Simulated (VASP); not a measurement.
A run of VASP 6.6.1 is set up as follows.

The input INCAR:

```
PREC = Accurate
ENCUT = 500
EDIFF = 1E-6
ISMEAR = 0
SIGMA = 0.1
LREAL = False
LASPH = True
NELM = 120
ALGO = Normal
ISIF = 2
LWAVE = False
LCHARG = True
GGA = CA
LELF = True
LVHAR = True
NBANDS = 12
GGA_COMPAT = False
```

The input KPOINTS:

```
Automatic mesh
0
Gamma
  18 18 18
```

POSCAR

```
Au
1.0
    0.0000000000      2.0241477172      2.0241477172
    2.0241477172      0.0000000000      2.0241477172
    2.0241477172      2.0241477172      0.0000000000
Au
1
Direct
    0.0000000000      0.0000000000      0.0000000000
```

Potentials or basis: VASP PAW LDA potentials, release 64 (Au).

Launch:

```console
$ cat potpaw_LDA.64/Au/POTCAR > POTCAR
$ mpirun -np 1 vasp_std > vasp.out
```

(1) Estimate the band gap on the k mesh.

(2) Predict the pressure.

Answers

(1) zero (an odd number of electrons rules out a gap without spin polarisation).

(2) 0.5 GPa.

Caveat: spin-orbit coupling is left out, which moves the levels of the heavy elements.

Run time: the LDA single point behind this took 16 s of wall time on one MPI rank of Intel Xeon 8481C. The host was shared with other jobs.
